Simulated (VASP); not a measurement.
The system is AlCo.

```xyz
2
Lattice="2.8194 0.0000 0.0000 0.0000 2.8194 0.0000 0.0000 0.0000 2.8194" Properties=species:S:1:pos:R:3 pbc="T T T"
Al    0.0000    0.0000    0.0000
Co    1.4097    1.4097    1.4097
```

```yaml
Program: VASP 6.6.1
Task: relaxation of cell and atoms
Functional: LDA
Potentials_or_basis: VASP PAW LDA potentials, release 64 (Al, Co)
Cutoff: 600 eV
k_mesh: 12 × 12 × 12
Occupations: fermi-dirac, width 0.08 eV
Spin: no spin polarisation
```

At the start: pressure -5.0 GPa; volume 11.21 Å³/atom.

**Question.** Where does the relaxation end?

**Answer.** Over 3 steps the energy falls by 4.5 meV/atom and the volume is 10.93 Å³/atom (-2.5 %); space group Pm-3m (No. 221, to 0.1 Å) before and after.

The path:
```
step  energy change (eV)  largest force (eV/Å)  pressure (GPa)  volume (Å³)
   1              0.0000                0.0000           -5.01        22.41
   2              0.0004                0.0000            5.59        21.29
   3             -0.0090                0.0000           -0.02        21.85
```

Final structure:
```cif
data_structure
_symmetry_space_group_name_H-M 'P 1'
_symmetry_Int_Tables_number 1
_cell_length_a 2.7957
_cell_length_b 2.7957
_cell_length_c 2.7957
_cell_angle_alpha 90.000
_cell_angle_beta 90.000
_cell_angle_gamma 90.000
_cell_volume 21.85
loop_
_atom_site_label
_atom_site_type_symbol
_atom_site_fract_x
_atom_site_fract_y
_atom_site_fract_z
_atom_site_occupancy
Al1 Al 0.00000 0.00000 0.00000 1
Co1 Co 0.50000 0.50000 0.50000 1
```

Caveat: the run has no spin polarisation.

Timing: the LDA cell relaxation behind this (2 atoms in its input) took 36 s (wall time) on one MPI rank of Intel Xeon 8481C. Launch command: `mpirun -np 1 vasp_std > vasp.out`. The host was shared, so the time is rough.
